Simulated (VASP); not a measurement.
# Y (Im-3m) in VASP: notebook

Y is run at these levels: r2SCAN; tasks: single point, relaxation of cell and atoms.

Program: VASP 6.6.1. These are calculated values, not measurements. Logs are shortened: lines on timing, memory, paths and dates and some standing lists are left out, and cuts for length are marked.

### Step 1. The cell of the first run

It takes space group Im-3m (No. 229, cubic). Conventional cell: a = 4.066 Å, b = 4.066 Å, c = 4.066 Å, α = 90.00°, β = 90.00°, γ = 90.00°. Within 4.6 Å of Y (site symmetry m-3m) lie 14 Y at 3.52 to 4.07 Å.

This isn't the form of Y at room conditions, which is hcp.

### Step 2. Single point, r2SCAN

Input file POSCAR:

```
Y
1.0
   -2.0329380338      2.0329380338      2.0329380338
    2.0329380338     -2.0329380338      2.0329380338
    2.0329380338      2.0329380338     -2.0329380338
Y
1
Direct
    0.0000000000      0.0000000000      0.0000000000
```

Input file INCAR.step1:

```
PREC = Accurate ; ENCUT = 520
ISMEAR = 0 ; SIGMA = 0.1
LREAL = False ; LASPH = True
NELM = 80 ; NBANDS = 12
GGA = PE ; ALGO = Normal
EDIFF = 1E-4 ; LWAVE = True
LCHARG = False
```

Input file INCAR.step2:

```
PREC = Accurate ; ENCUT = 520
EDIFF = 1E-6 ; ISMEAR = 0
SIGMA = 0.1 ; LREAL = False
LASPH = True ; NELM = 80
ALGO = Normal ; ISIF = 2
LWAVE = False ; LCHARG = True
METAGGA = R2SCAN ; LMIXTAU = True
LELF = True ; LVHAR = True
NBANDS = 12 ; ISTART = 1
```

Input file KPOINTS:

```
Automatic mesh
0
Gamma
  14 14 14
```

Potentials or basis: VASP PAW PBE potentials, release 64 (Y_sv).

Run with:

```bash
cat potpaw_PBE.64/Y_sv/POTCAR > POTCAR
cp INCAR.step1 INCAR
mpirun -np 1 vasp_std > vasp.out
cp INCAR.step2 INCAR
mpirun -np 1 vasp_std > vasp.out
```

OUTCAR:

```text
PREC = Accurate
   ENCUT = 520
   EDIFF = 1E-6
   ISMEAR = 0
   LREAL = False
   LASPH = True
   NELM = 80
   ISIF = 2
   METAGGA = R2SCAN
   ISTART = 1

 ion  position               nearest neighbor table
   1  0.000  0.000  0.000-

  LATTYP: Found a body centered cubic cell.
 ALAT       =     4.0658760676

  Lattice vectors:

 A1 = (  -2.0329380338,   2.0329380338,   2.0329380338)
 A2 = (   2.0329380338,  -2.0329380338,   2.0329380338)
 A3 = (   2.0329380338,   2.0329380338,  -2.0329380338)

Analysis of symmetry for initial positions (statically):
=====================================================================
 Subroutine PRICEL returns:
 Original cell was already a primitive cell.

 Routine SETGRP: Setting up the symmetry group for a
 body centered cubic supercell.

 Subroutine GETGRP returns: Found 48 space group operations
 (whereof 48 operations were pure point group operations)
 out of a pool of 48 trial point group operations.

The static configuration has the point symmetry O_h .

Analysis of symmetry for dynamics (positions and initial velocities):
=====================================================================
 Subroutine PRICEL returns:
 Original cell was already a primitive cell.

 Routine SETGRP: Setting up the symmetry group for a
 body centered cubic supercell.

 Subroutine GETGRP returns: Found 48 space group operations
 (whereof 48 operations were pure point group operations)
 out of a pool of 48 trial point group operations.

The dynamic configuration has the point symmetry O_h .

 Subroutine INISYM returns: Found 48 space group operations
 (whereof 48 operations are pure point group operations),
 and found     1 'primitive' translations

----------------------------------------------------------------------------------------

                                     Primitive cell

  volume of cell :      33.6072

  direct lattice vectors                    reciprocal lattice vectors
    -2.032938034  2.032938034  2.032938034     0.000000000  0.245949454  0.245949454
     2.032938034 -2.032938034  2.032938034     0.245949454  0.000000000  0.245949454
     2.032938034  2.032938034 -2.032938034     0.245949454  0.245949454  0.000000000

  length of vectors
     3.521151963  3.521151963  3.521151963     0.347825054  0.347825054  0.347825054

  position of ions in fractional coordinates (direct lattice)
     0.000000000  0.000000000  0.000000000

  ion indices of the primitive-cell ions
   primitive index   ion index
                 1           1

----------------------------------------------------------------------------------------

 KPOINTS: Automatic mesh

Automatic generation of k-mesh.
 Grid dimensions read from file:
 generate k-points for:   14   14   14

 Generating k-lattice:

  Cartesian coordinates                     Fractional coordinates (reciprocal lattice)
     0.000000000  0.017567818  0.017567818     0.071428571  0.000000000  0.000000000
     0.017567818  0.000000000  0.017567818     0.000000000  0.071428571  0.000000000
     0.017567818  0.017567818  0.000000000     0.000000000  0.000000000  0.071428571

  Length of vectors
     0.024844647  0.024844647  0.024844647

  Shift w.r.t. Gamma in fractional coordinates (k-lattice)
     0.000000000  0.000000000  0.000000000

 Subroutine IBZKPT returns following result:
 ===========================================

 Found    104 irreducible k-points:

 Following reciprocal coordinates:
            Coordinates               Weight
  0.000000  0.000000  0.000000      1.000000
  0.071429  0.000000  0.000000     12.000000
  0.142857  0.000000  0.000000     12.000000
  0.214286  0.000000  0.000000     12.000000
  0.285714  0.000000  0.000000     12.000000
  0.357143  0.000000  0.000000     12.000000
[... 16 lines left out ...]
  0.285714  0.285714  0.000000     24.000000
  0.357143  0.285714 -0.000000     24.000000
 [... further k-points ...]
   k-points           NKPTS =    104   k-points in BZ     NKDIM =    104   number of bands    NBANDS=     12
   number of dos      NEDOS =    301   number of ions     NIONS =      1
   total plane-waves  NPLWV =  21952
   dimension x,y,z NGX =    28 NGY =   28 NGZ =   28
   dimension x,y,z NGXF=    56 NGYF=   56 NGZF=   56
   ions per type =               1
   NGX,Y,Z   is equivalent  to a cutoff of  13.22, 13.22, 13.22 a.u.
   NGXF,Y,Z  is equivalent  to a cutoff of  26.44, 26.44, 26.44 a.u.
 SYSTEM =  unknown system
   PREC   = accura    normal or accurate (medium, high low for compatibility)
   ISTART =      1    job   : 0-new  1-cont  2-samecut
   ICHARG =      0    charge: 1-file 2-atom 10-const
   ISPIN  =      1    spin polarized calculation?
   LNONCOLLINEAR =      F non collinear calculations
   LSORBIT =      F    spin-orbit coupling
   LASPH  =      T    aspherical Exc in radial PAW
   ENCUT  =  520.0 eV  38.22 Ry    6.18 a.u.   6.55  6.55  6.55*2*pi/ulx,y,z
   NELM   =     80;   NELMIN=  2; NELMDL=  0     # of ELM steps
   EDIFF  = 0.1E-05   stopping-criterion for ELM
   LREAL  =      F    real-space projection
   EDIFFG = 0.1E-04   stopping-criterion for IOM
   NSW    =      0    number of steps for IOM
   IBRION =     -1    ionic relax: 0-MD 1-quasi-New 2-CG
   NFREE  =      0    steps in history (QN), initial steepest desc. (CG)
   ISIF   =      2    stress and relaxation
   ISYM   =      2    0-nonsym 1-usesym 2-fastsym
   POTIM  = 0.5000    time-step for ionic-motion
   TEBEG  =    0.0;   TEEND  =   0.0 temperature during run
   PSTRESS=    0.0 pullay stress
   NELECT =      11.0000    total number of electrons
   NUPDOWN=      -1.0000    fix difference up-down
   EMIN   =  10.00;   EMAX   =-10.00  energy-range for DOS
   EFERMI =   0.00;   METHOD = LEGACY
   ISMEAR =     0;   SIGMA  =   0.10  broadening in eV -4-tet -1-fermi 0-gaus
   EFERMI_NEDOS =   21; number of points for ismear=-14 and -15
   IALGO  =     38    algorithm
   IMIX   =      4    mixing-type and parameters
     AMIX     =   0.40;   BMIX     =  1.00
     AMIX_MAG =   1.60;   BMIX_MAG =  1.00
  volume/ion in A,a.u.               =      33.61       226.79
  Fermi-wavevector in a.u.,A,eV,Ry     =   1.128223  2.132032 17.318679  1.272887
  Thomas-Fermi vector in A             =   2.264912
   LORBIT       =      0    0 simple, 1 ext, 2 COOP (PROOUT), +10 PAW based schemes
   METAGGA = R2SCAN    functional components
   LHFCALC =     F    Hartree Fock is set to
   AEXX    =    0.0000 exact exchange contribution
   IVDW    =     0    specifies the selected vdW correction
   LEPSILON=     F    determine dielectric tensor
   LRPA    =     F    only Hartree local field effects (RPA)
 non-spin polarized calculation
 Gauss-broadening in eV      SIGMA  =   0.10
  energy-cutoff  :      520.00
  volume of cell :       33.61
 maximum number of plane-waves:       935
 NGX is ok and might be reduce to    28

 number of electron      11.0000000 magnetization

 Free energy of the ion-electron system (eV)
  ---------------------------------------------------
  ext. energy  EPLUGINS =         0.00000000
  ---------------------------------------------------
  free energy    TOTEN  =       -20.17930672 eV

  energy without entropy =      -20.16830020  energy(sigma->0) =      -20.17380346

 E-fermi :   3.0798     XC(G=0):  -9.9646

 val. band max:        3.0685451318   @ k =   0.3571   0.1429   0.1429
 cond. band min:       3.0849881141   @ k =   0.2857   0.1429   0.1429
 fundamental gap:      0.0164429823
 Fermi energy:         3.0797810277

 k-point     1 :       0.0000    0.0000    0.0000
  band No.  band energies     occupation
      1     -41.3786      2.00000
      2     -20.4270      2.00000
      3     -20.4270      2.00000
      4     -20.4270      2.00000
      5      -1.9301      2.00000
      6       5.0335      0.00000
      7       5.0335      0.00000
      8       5.0335      0.00000
      9       6.8366      0.00000
     10       6.8366      0.00000
     11      13.6830      0.00000
     12      13.6830      0.00000

 k-point     2 :       0.0714    0.0000    0.0000
  band No.  band energies     occupation
      1     -41.3754      2.00000
      2     -20.4545      2.00000
      3     -20.4354      2.00000
      4     -20.4272      2.00000
      5      -1.7957      2.00000
      6       4.9285      0.00000
      7       4.9785      0.00000
      8       5.1609      0.00000
      9       6.6806      0.00000
     10       6.8330      0.00000
     11      13.8080      0.00000
     12      13.9459      0.00000

 k-point     3 :       0.1429    0.0000    0.0000
  band No.  band energies     occupation
      1     -41.3664      2.00000
      2     -20.5304      2.00000
      3     -20.4586      2.00000
      4     -20.4277      2.00000
      5      -1.4079      2.00000
      6       4.6566      0.00000
      7       4.7343      0.00000
      8       5.5372      0.00000
      9       6.4572      0.00000
     10       6.8381      0.00000
     11      14.0425      0.00000
     12      14.6867      0.00000
[... 286 lines left out ...]
 k-point    23 :       0.2857    0.2857    0.0000
  band No.  band energies     occupation
      1     -41.3078      2.00000
      2     -20.8471      2.00000
      3     -20.7057      2.00000
      4     -20.4883      2.00000
      5       2.1074      2.00000
      6       2.8203      1.99976
      7       3.2845      0.00379
      8       6.8542      0.00000
      9       7.3191      0.00000
     10      10.0085      0.00000
     11      10.2118      0.00000
     12      12.2498      0.00000

 k-point    24 :       0.3571    0.2857   -0.0000
  band No.  band energies     occupation
      1     -41.3058      2.00000
      2     -20.8265      2.00000
      3     -20.7450      2.00000
      4     -20.4910      2.00000
      5       2.3843      2.00000
      6       2.9217      1.97459
      7       2.9798      1.84268
      8       6.9903      0.00000
      9       7.3107      0.00000
     10       9.7447      0.00000
     11      10.6592      0.00000
     12      11.6716      0.00000

 [... further k-points ...]

------------------------ aborting loop because EDIFF is reached ----------------------------------------

  FORCE on cell =-STRESS in cart. coord.  units (eV):
  Direction    XX          YY          ZZ          XY          YZ          ZX
  --------------------------------------------------------------------------------------
  -------------------------------------------------------------------------------------
  Total        0.0196160      0.0196160      0.0196160      0.0000000      0.0000000     -0.0000000
  in kB        0.9351665      0.9351665      0.9351665      0.0000000      0.0000000     -0.0000000
  external PRESSURE =       0.9351665 kB  Pullay stress =       0.0000000 kB

 VOLUME and BASIS-vectors are now :
 -----------------------------------------------------------------------------
  energy-cutoff  :      520.00
  volume of cell :       33.61
      direct lattice vectors                 reciprocal lattice vectors
    -2.032938034  2.032938034  2.032938034     0.000000000  0.245949454  0.245949454
     2.032938034 -2.032938034  2.032938034     0.245949454  0.000000000  0.245949454
     2.032938034  2.032938034 -2.032938034     0.245949454  0.245949454  0.000000000

 POSITION                                       TOTAL-FORCE (eV/Angst)
 -----------------------------------------------------------------------------------
      0.00000      0.00000      0.00000        -0.000000     -0.000000     -0.000000
 -----------------------------------------------------------------------------------
    total drift:                                0.000000      0.000000      0.000000

  FREE ENERGIE OF THE ION-ELECTRON SYSTEM (eV)
  ---------------------------------------------------
  free  energy   TOTEN  =       -20.1793067173 eV

  energy  without entropy=      -20.1683001994  energy(sigma->0) =      -20.17380346
```

It took 91 s on 1 thread of AMD EPYC 9R45 (Zen 5), shared host; peak memory 0.18 GiB.

Results:

* Free energy: -20.1793 eV
* Pressure: 0.1 GPa
* Band gap on the k mesh: zero (an odd number of electrons rules out a gap without spin polarisation)

Levels at points of the mesh, in eV from the Fermi level:
| k point | band 2 | band 3 | band 4 | band 5 | band 6 | band 7 | band 8 | band 9 |
| --- | --- | --- | --- | --- | --- | --- | --- | --- |
| (0.00, 0.00, 0.00) | -23.51 | -23.51 | -23.51 | -5.01 | 1.95 | 1.95 | 1.95 | 3.76 |
| (0.50, 0.00, 0.00) | -24.03 | -23.67 | -23.51 | -1.99 | 0.38 | 0.52 | 3.75 | 4.36 |
| (0.50, 0.50, 0.50) | -23.87 | -23.87 | -23.87 | -1.53 | -1.53 | 5.51 | 5.51 | 5.51 |

Caveat: the PAW data sets were made with another functional, which shifts forces and pressure a little.

### Step 3. Relaxation of cell and atoms, r2SCAN

POSCAR is that of step 2.

Input file INCAR.step1:

```
  PREC = Accurate
  ENCUT = 600
  ISMEAR = 0
  SIGMA = 0.1
  LREAL = False
  LASPH = True
  NELM = 80
  GGA = PE
  ALGO = Normal
  EDIFF = 1E-4
  LWAVE = True
  LCHARG = False
```

Input file INCAR.step2:

```
  PREC = Accurate
  ENCUT = 600
  EDIFF = 1E-6
  ISMEAR = 0
  SIGMA = 0.1
  LREAL = False
  LASPH = True
  NELM = 80
  ALGO = Normal
  ISIF = 3
  LWAVE = False
  LCHARG = False
  METAGGA = R2SCAN
  LMIXTAU = True
  IBRION = 2
  NSW = 100
  EDIFFG = -0.01
  ISTART = 1
```

KPOINTS is that of step 2.

Potentials or basis: VASP PAW PBE potentials, release 64 (Y_sv).

Run with:

```bash
cat potpaw_PBE.64/Y_sv/POTCAR > POTCAR
cp INCAR.step1 INCAR
mpirun -np 1 vasp_std > vasp.out
cp INCAR.step2 INCAR
mpirun -np 1 vasp_std > vasp.out
```

OUTCAR:

```text
PREC = Accurate
   ENCUT = 600
   EDIFF = 1E-6
   ISMEAR = 0
   LREAL = False
   LASPH = True
   NELM = 80
   ISIF = 3
   METAGGA = R2SCAN
   IBRION = 2
   NSW = 100
   EDIFFG = -0.01
   ISTART = 1

 ion  position               nearest neighbor table
   1  0.000  0.000  0.000-

  LATTYP: Found a body centered cubic cell.
 ALAT       =     4.0658760676

  Lattice vectors:

 A1 = (  -2.0329380338,   2.0329380338,   2.0329380338)
 A2 = (   2.0329380338,  -2.0329380338,   2.0329380338)
 A3 = (   2.0329380338,   2.0329380338,  -2.0329380338)

Analysis of symmetry for initial positions (statically):
=====================================================================
 Subroutine PRICEL returns:
 Original cell was already a primitive cell.

 Routine SETGRP: Setting up the symmetry group for a
 body centered cubic supercell.

 Subroutine GETGRP returns: Found 48 space group operations
 (whereof 48 operations were pure point group operations)
 out of a pool of 48 trial point group operations.

The static configuration has the point symmetry O_h .

Analysis of symmetry for dynamics (positions and initial velocities):
=====================================================================
 Subroutine PRICEL returns:
 Original cell was already a primitive cell.

 Routine SETGRP: Setting up the symmetry group for a
 body centered cubic supercell.

 Subroutine GETGRP returns: Found 48 space group operations
 (whereof 48 operations were pure point group operations)
 out of a pool of 48 trial point group operations.

The dynamic configuration has the point symmetry O_h .

 Subroutine INISYM returns: Found 48 space group operations
 (whereof 48 operations are pure point group operations),
 and found     1 'primitive' translations

[... 165 lines left out ...]
 -----------------------------------------------------------------------------------
    total drift:                                0.000000      0.000000      0.000000

  FREE ENERGIE OF THE ION-ELECTRON SYSTEM (eV)
  ---------------------------------------------------
  free  energy   TOTEN  =       -20.1796494630 eV

  energy  without entropy=      -20.1686432324  energy(sigma->0) =      -20.17414635

--------------------------------------- Ionic step        2  -------------------------------------------

 number of electron      10.9999999 magnetization

 Free energy of the ion-electron system (eV)
  ---------------------------------------------------
  ext. energy  EPLUGINS =         0.00000000
  ---------------------------------------------------
  free energy    TOTEN  =       -20.17965735 eV

  energy without entropy =      -20.16862990  energy(sigma->0) =      -20.17414363

 E-fermi :   3.0694     XC(G=0):  -9.9559

 val. band max:        3.0594642857   @ k =   0.3571   0.1429   0.1429
 cond. band min:       3.0734237881   @ k =   0.2857   0.1429   0.1429
 fundamental gap:      0.0139595024
 Fermi energy:         3.0694276114

 k-point     1 :       0.0000    0.0000    0.0000
  band No.  band energies     occupation
      1     -41.3942      2.00000
      2     -20.4439      2.00000
      3     -20.4439      2.00000
      4     -20.4439      2.00000
      5      -1.9363      2.00000
      6       5.0209      0.00000
      7       5.0209      0.00000
      8       5.0209      0.00000
      9       6.8201      0.00000
[... 265 lines left out ...]
 k-point    24 :       0.3571    0.2857   -0.0000
  band No.  band energies     occupation
      1     -41.3220      2.00000
      2     -20.8406      2.00000
      3     -20.7598      2.00000
      4     -20.5075      2.00000
      5       2.3754      2.00000
      6       2.9104      1.97550
      7       2.9702      1.83950
      8       6.9728      0.00000
      9       7.2923      0.00000

 [... further k-points ...]

------------------------ aborting loop because EDIFF is reached ----------------------------------------

  FORCE on cell =-STRESS in cart. coord.  units (eV):
  Direction    XX          YY          ZZ          XY          YZ          ZX
  --------------------------------------------------------------------------------------
  -------------------------------------------------------------------------------------
  Total        0.0004784      0.0004784      0.0004784      0.0000000      0.0000000     -0.0000000
  in kB        0.0227586      0.0227586      0.0227586      0.0000000      0.0000000     -0.0000000
  external PRESSURE =       0.0227586 kB  Pullay stress =       0.0000000 kB

 VOLUME and BASIS-vectors are now :
 -----------------------------------------------------------------------------
  energy-cutoff  :      600.00
  volume of cell :       33.68
      direct lattice vectors                 reciprocal lattice vectors
    -2.034318713  2.034318713  2.034318713     0.000000000  0.245782530  0.245782530
     2.034318713 -2.034318713  2.034318713     0.245782530  0.000000000  0.245782530
     2.034318713  2.034318713 -2.034318713     0.245782530  0.245782530  0.000000000

 POSITION                                       TOTAL-FORCE (eV/Angst)
 -----------------------------------------------------------------------------------
      4.06864      0.00000      0.00000        -0.000000      0.000000      0.000000
 -----------------------------------------------------------------------------------
    total drift:                                0.000000     -0.000000      0.000000

  FREE ENERGIE OF THE ION-ELECTRON SYSTEM (eV)
  ---------------------------------------------------
  free  energy   TOTEN  =       -20.1796573479 eV

  energy  without entropy=      -20.1686299030  energy(sigma->0) =      -20.17414363

 reached required accuracy - stopping structural energy minimisation
```

Run time: 1.9 min. Hardware: 1 thread of AMD EPYC 9R45 (Zen 5), shared host; peak memory 0.19 GiB.

Results:

- Free energy: -20.1797 eV
- Relaxed volume: 33.68 Å³/atom
- Relaxed cell: a = 3.524 Å, b = 3.524 Å, c = 3.524 Å, α = 109.47°, β = 109.47°, γ = 109.47°
- Space group after relaxing (to 0.1 Å): Im-3m (No. 229)
- Energy gained by relaxing: 0.0 meV/atom
- Ionic steps: 2
- Pressure after relaxing: 0.0 GPa
- Band gap on the k mesh: zero (an odd number of electrons rules out a gap without spin polarisation)

Final structure:
```
CELL_PARAMETERS angstrom
-2.03432 2.03432 2.03432
2.03432 -2.03432 2.03432
2.03432 2.03432 -2.03432
ATOMIC_POSITIONS crystal
Y 0.00000 0.00000 0.00000
```

Levels at points of the mesh, in eV from the Fermi level:
| k point | band 2 | band 3 | band 4 | band 5 | band 6 | band 7 | band 8 | band 9 |
| --- | --- | --- | --- | --- | --- | --- | --- | --- |
| (0.00, 0.00, 0.00) | -23.51 | -23.51 | -23.51 | -5.01 | 1.95 | 1.95 | 1.95 | 3.75 |
| (0.50, 0.00, 0.00) | -24.03 | -23.68 | -23.52 | -1.99 | 0.38 | 0.51 | 3.74 | 4.35 |
| (0.50, 0.50, 0.50) | -23.87 | -23.87 | -23.87 | -1.53 | -1.53 | 5.50 | 5.50 | 5.57 |

Caveat: the PAW data sets were made with another functional, which shifts forces and pressure a little.
